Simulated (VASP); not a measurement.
# Sb (P6/mmm) in VASP: further runs, part 2 of 2

VASP 6.6.1. Earlier steps stand in the parts before.

## 4. Single point, PBE

Input file INCAR:

```
SYSTEM = Sb
ALGO     = Normal         ! electronic algorithm
EDIFF    = 1E-6           ! SCF threshold, eV
ENCUT    = 500            ! plane-wave cutoff, eV
GGA      = PE             ! functional
GGA_COMPAT= .False.      
ISIF     = 2              ! what is computed and relaxed
ISMEAR   = -1             ! smearing method
LASPH    = .True.         ! aspherical terms in the spheres
LCHARG   = .False.        ! write CHGCAR
LREAL    = .False.        ! projectors in reciprocal space
LWAVE    = .False.        ! write WAVECAR
NBANDS   = 14             ! bands
NELM     = 120            ! most SCF steps
PREC     = Accurate       ! precision mode
SIGMA    = 0.08           ! smearing width, eV
```

Input file KPOINTS:

```
k-points
0
Gamma
  7 7 10
  0 0 0
```

Input file POSCAR:

```
Sb
1.0
    5.0585289194      0.0000000000      0.0000000000
   -2.5292644597      4.3808145500      0.0000000000
    0.0000000000      0.0000000000      2.9820348788
Sb
3
Direct
    0.0000000000      0.0000000000      0.0000000000
    0.3333333333      0.6666666667      0.5000000000
    0.6666666667      0.3333333333      0.5000000000
```

Potentials or basis: VASP PAW PBE potentials, release 64 (Sb).

Started as:

```sh
$ cat potpaw_PBE.64/Sb/POTCAR > POTCAR
$ mpirun -np 1 vasp_std > vasp.out
```

OUTCAR:

```text
SYSTEM = Sb
   EDIFF = 1E-6
   ENCUT = 500
   GGA = PE
   ISIF = 2
   ISMEAR = -1
   LASPH = .True.
   LREAL = .False.
   NELM = 120
   PREC = Accurate

 ion  position               nearest neighbor table
   1  0.000  0.000  0.000-   2 3.28   3 3.28   2 3.28   3 3.28   3 3.28   3 3.28   2 3.28   2 3.28
                             3 3.28   3 3.28   2 3.28   2 3.28
   2  0.333  0.667  0.500-   3 2.92   3 2.92   3 2.92   1 3.28   1 3.28   1 3.28   1 3.28   1 3.28
                             1 3.28
   3  0.667  0.333  0.500-   2 2.92   2 2.92   2 2.92   1 3.28   1 3.28   1 3.28   1 3.28   1 3.28
                             1 3.28

  LATTYP: Found a hexagonal cell.
 ALAT       =     5.0585289194
 C/A-ratio  =     0.5895063419

  Lattice vectors:

 A1 = (   5.0585289194,   0.0000000000,   0.0000000000)
 A2 = (  -2.5292644597,   4.3808145500,   0.0000000000)
 A3 = (   0.0000000000,   0.0000000000,   2.9820348788)

Analysis of symmetry for initial positions (statically):
=====================================================================
 Subroutine PRICEL returns:
 Original cell was already a primitive cell.

 Routine SETGRP: Setting up the symmetry group for a
 hexagonal supercell.

 Subroutine GETGRP returns: Found 24 space group operations
 (whereof 24 operations were pure point group operations)
 out of a pool of 24 trial point group operations.

The static configuration has the point symmetry D_6h.

Analysis of symmetry for dynamics (positions and initial velocities):
=====================================================================
 Subroutine PRICEL returns:
 Original cell was already a primitive cell.

 Routine SETGRP: Setting up the symmetry group for a
 hexagonal supercell.

 Subroutine GETGRP returns: Found 24 space group operations
 (whereof 24 operations were pure point group operations)
 out of a pool of 24 trial point group operations.

The dynamic configuration has the point symmetry D_6h.

 Subroutine INISYM returns: Found 24 space group operations
 (whereof 24 operations are pure point group operations),
 and found     1 'primitive' translations

----------------------------------------------------------------------------------------

                                     Primitive cell

  volume of cell :      66.0833

  direct lattice vectors                    reciprocal lattice vectors
     5.058528919  0.000000000  0.000000000     0.197685931  0.114134026  0.000000000
    -2.529264460  4.380814550  0.000000000     0.000000000  0.228268051  0.000000000
     0.000000000  0.000000000  2.982034879     0.000000000  0.000000000  0.335341483

  length of vectors
     5.058528919  5.058528919  2.982034879     0.228268051  0.228268051  0.335341483

  position of ions in fractional coordinates (direct lattice)
     0.000000000  0.000000000  0.000000000
     0.333333333  0.666666667  0.500000000
     0.666666667  0.333333333  0.500000000

  ion indices of the primitive-cell ions
   primitive index   ion index
                 1           1
                 2           2
                 3           3

----------------------------------------------------------------------------------------

 KPOINTS: k-points

Automatic generation of k-mesh.
 Grid dimensions read from file:
[... 48 lines left out ...]
   number of dos      NEDOS =    301   number of ions     NIONS =      3
   total plane-waves  NPLWV =  38400
   dimension x,y,z NGX =    40 NGY =   40 NGZ =   24
   dimension x,y,z NGXF=    80 NGYF=   80 NGZF=   48
   ions per type =               3
   NGX,Y,Z   is equivalent  to a cutoff of  13.15, 13.15, 13.38 a.u.
   NGXF,Y,Z  is equivalent  to a cutoff of  26.29, 26.29, 26.76 a.u.
 SYSTEM =  Sb
   PREC   = accura    normal or accurate (medium, high low for compatibility)
   ISTART =      0    job   : 0-new  1-cont  2-samecut
   ICHARG =      2    charge: 1-file 2-atom 10-const
   ISPIN  =      1    spin polarized calculation?
   LNONCOLLINEAR =      F non collinear calculations
   LSORBIT =      F    spin-orbit coupling
   LASPH  =      T    aspherical Exc in radial PAW
   ENCUT  =  500.0 eV  36.75 Ry    6.06 a.u.   9.22  9.22  5.44*2*pi/ulx,y,z
   NELM   =    120;   NELMIN=  2; NELMDL= -5     # of ELM steps
   EDIFF  = 0.1E-05   stopping-criterion for ELM
   LREAL  =      F    real-space projection
   EDIFFG = 0.1E-04   stopping-criterion for IOM
   NSW    =      0    number of steps for IOM
   IBRION =     -1    ionic relax: 0-MD 1-quasi-New 2-CG
   NFREE  =      0    steps in history (QN), initial steepest desc. (CG)
   ISIF   =      2    stress and relaxation
   ISYM   =      2    0-nonsym 1-usesym 2-fastsym
   POTIM  = 0.5000    time-step for ionic-motion
   TEBEG  =    0.0;   TEEND  =   0.0 temperature during run
   PSTRESS=    0.0 pullay stress
   NELECT =      15.0000    total number of electrons
   NUPDOWN=      -1.0000    fix difference up-down
   EMIN   =  10.00;   EMAX   =-10.00  energy-range for DOS
   EFERMI =   0.00;   METHOD = LEGACY
   ISMEAR =    -1;   SIGMA  =   0.08  broadening in eV -4-tet -1-fermi 0-gaus
   EFERMI_NEDOS =   21; number of points for ismear=-14 and -15
   IALGO  =     38    algorithm
   IMIX   =      4    mixing-type and parameters
     AMIX     =   0.40;   BMIX     =  1.00
     AMIX_MAG =   1.60;   BMIX_MAG =  1.00
  volume/ion in A,a.u.               =      22.03       148.65
  Fermi-wavevector in a.u.,A,eV,Ry     =   0.998638  1.887152 13.568782  0.997277
  Thomas-Fermi vector in A             =   2.130875
   LORBIT       =      0    0 simple, 1 ext, 2 COOP (PROOUT), +10 PAW based schemes
   GGA     = PE    functional components
   LHFCALC =     F    Hartree Fock is set to
   AEXX    =    0.0000 exact exchange contribution
   IVDW    =     0    specifies the selected vdW correction
   LEPSILON=     F    determine dielectric tensor
   LRPA    =     F    only Hartree local field effects (RPA)
 non-spin polarized calculation
  energy-cutoff  :      500.00
  volume of cell :       66.08
 maximum number of plane-waves:      1697
 NGX is ok and might be reduce to    40

 number of electron      15.0000001 magnetization

 Free energy of the ion-electron system (eV)
  ---------------------------------------------------
  ext. energy  EPLUGINS =         0.00000000
  ---------------------------------------------------
  free energy    TOTEN  =       -10.75042976 eV

  energy without entropy =      -10.70345973  energy(sigma->0) =      -10.72694474

 E-fermi :  11.4776     XC(G=0): -11.1236

 val. band max:       11.4686646030   @ k =   0.2857   0.0000   0.2000
 cond. band min:      11.4981826111   @ k =   0.1429   0.1429   0.3000
 fundamental gap:      0.0295180081
 Fermi energy:        11.4776379327

 k-point     1 :       0.0000    0.0000    0.0000
  band No.  band energies     occupation
      1      -3.3184      2.00000
      2       2.9380      2.00000
      3       3.0937      2.00000
      4       6.3052      2.00000
      5       6.3052      2.00000
      6       6.5628      2.00000
      7       6.5628      2.00000
      8      13.5181      0.00000
      9      17.4245      0.00000
     10      18.3222      0.00000
     11      18.3222      0.00000
     12      19.1543      0.00000
     13      19.2045      0.00000
     14      22.4656      0.00000
[... 377 lines left out ...]
      1      -0.6365      2.00000
      2       0.4447      2.00000
      3       0.5546      2.00000
      4       7.7072      2.00000
      5       8.1819      2.00000
      6      10.1256      2.00000
      7      10.7462      1.99979
      8      11.6198      0.28948
      9      12.1322      0.00056
     10      14.6994      0.00000
     11      14.7955      0.00000
     12      15.7302      0.00000
     13      19.0191      0.00000
     14      19.1306      0.00000

 [... further k-points ...]

------------------------ aborting loop because EDIFF is reached ----------------------------------------

  FORCE on cell =-STRESS in cart. coord.  units (eV):
  Direction    XX          YY          ZZ          XY          YZ          ZX
  --------------------------------------------------------------------------------------
  -------------------------------------------------------------------------------------
  Total        9.0771136      9.0771136      9.0742122     -0.0000000     -0.0000000      0.0000000
  in kB      220.0728795    220.0728795    220.0025361     -0.0000000     -0.0000000      0.0000000
  external PRESSURE =     220.0494317 kB  Pullay stress =       0.0000000 kB

 VOLUME and BASIS-vectors are now :
 -----------------------------------------------------------------------------
  energy-cutoff  :      500.00
  volume of cell :       66.08
      direct lattice vectors                 reciprocal lattice vectors
     5.058528919  0.000000000  0.000000000     0.197685931  0.114134026  0.000000000
    -2.529264460  4.380814550  0.000000000     0.000000000  0.228268051  0.000000000
     0.000000000  0.000000000  2.982034879     0.000000000  0.000000000  0.335341483

 POSITION                                       TOTAL-FORCE (eV/Angst)
 -----------------------------------------------------------------------------------
      0.00000      0.00000      0.00000         0.000000      0.000000     -0.000000
     -0.00000      2.92054      1.49102        -0.000000     -0.000000     -0.000000
      2.52926      1.46027      1.49102         0.000000      0.000000      0.000000
 -----------------------------------------------------------------------------------
    total drift:                                0.000000     -0.000000      0.000000

  FREE ENERGIE OF THE ION-ELECTRON SYSTEM (eV)
  ---------------------------------------------------
  free  energy   TOTEN  =       -10.7504297562 eV

  energy  without entropy=      -10.7034597338  energy(sigma->0) =      -10.72694474
```

It took 24 s on 1 thread of Intel Xeon 8481C, shared host; peak memory 0.2 GiB.

What came out:

- Free energy: -10.7504 eV
- Pressure: 22.0 GPa
- Band gap on the k mesh: zero (an odd number of electrons rules out a gap without spin polarisation)

Levels at points of the mesh, in eV from the Fermi level:
| k point | band 5 | band 6 | band 7 | band 8 | band 9 | band 10 | band 11 | band 12 |
| --- | --- | --- | --- | --- | --- | --- | --- | --- |
| (0.00, 0.00, 0.00) | -5.17 | -4.91 | -4.91 | 2.04 | 5.95 | 6.84 | 6.84 | 7.68 |
| (0.00, 0.00, 0.50) | -3.31 | -2.83 | -2.73 | -2.73 | -0.99 | -0.99 | 0.10 | 0.10 |

Caveat: the cell stands under pressure; spin-orbit coupling is left out, which moves the levels of the heavy elements; an odd number of electrons without spin polarisation forces a metal; a magnetic or distorted state may lie lower.

The gap in the log of VASP goes by the Fermi energy; the results here count the filled bands.